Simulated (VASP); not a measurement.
A run of VASP 6.6.1 is set up as follows.

INCAR

```
  PREC = Accurate
  ENCUT = 520
  EDIFF = 1E-7
  ISMEAR = 0
  SIGMA = 0.1
  LREAL = F
  LASPH = T
  NELM = 150
  ALGO = Normal
  ISIF = 2
  LWAVE = F
  LCHARG = F
  ISPIN = 2
  MAGMOM = 2 0 0 0 0 0 0 0 0 0 0 0 0 0
  LORBIT = 11
  LMAXMIX = 4
  GGA = PE
  NBANDS = 54
```

KPOINTS

```
regular mesh
0
Gamma
  4 4 4
```

Contents of POSCAR:

```
NiPdC6N6
1.0
    0.0000000000      5.1155000000      5.1155000000
    5.1155000000      0.0000000000      5.1155000000
    5.1155000000      5.1155000000      0.0000000000
Ni Pd C N
1 1 6 6
Direct
    0.5000000000      0.5000000000      0.5000000000
    0.0000000000      0.0000000000      0.0000000000
    0.8105757000      0.1894243000      0.1894243000
    0.1894243000      0.8105757000      0.1894243000
    0.1894243000      0.1894243000      0.8105757000
    0.1894243000      0.8105757000      0.8105757000
    0.8105757000      0.1894243000      0.8105757000
    0.8105757000      0.8105757000      0.1894243000
    0.6962173800      0.3037826200      0.3037826200
    0.3037826200      0.6962173800      0.3037826200
    0.3037826200      0.3037826200      0.6962173800
    0.3037826200      0.6962173800      0.6962173800
    0.6962173800      0.3037826200      0.6962173800
    0.6962173800      0.6962173800      0.3037826200
```

Potentials or basis: VASP PAW PBE potentials, release 64 (Ni, Pd, C, N).

Command:

```bash
$ cat potpaw_PBE.64/Ni/POTCAR potpaw_PBE.64/Pd/POTCAR potpaw_PBE.64/C/POTCAR potpaw_PBE.64/N/POTCAR > POTCAR
$ mpirun -np 1 vasp_std > vasp.out
```

Problem. Predict the largest force.

Solution. 2.332 eV/Å.

Problem. Estimate the site moments.

Solution. Ni +1.56; Pd +0.03; C +0.00; N +0.06 μB.

Problem. What does it give for the net moment?

Solution. 2.00 μB per cell.

Problem. Predict the band gap on the k mesh.

Solution. 1.78 eV (least direct gap 1.86 eV).

Forces in eV/Å, atoms in the order of the input:
```
Ni   0.000  0.000  0.000
Pd   0.000  0.000  0.000
C    2.332  0.000  0.000
C    0.000  2.332  0.000
C    0.000  0.000  2.332
C   -2.332  0.000  0.000
C    0.000 -2.332  0.000
C    0.000  0.000 -2.332
N   -1.140  0.000  0.000
N    0.000 -1.140  0.000
N    0.000  0.000 -1.140
N    1.140  0.000  0.000
N    0.000  1.140  0.000
N    0.000  0.000  1.140
```

Caveat: a cell with one magnetic atom can't hold antiferromagnetic order, which such compounds often take; forces of over 1 eV/Å act on the atoms, so gaps and moduli don't describe the material at rest. A k mesh can miss the band edges.

Run time: the PBE single point behind this (14 atoms in its input) took 4.3 min (wall time) on one MPI rank of AMD EPYC 9R45 (Zen 5). The host was shared with other jobs, which can slow a run.
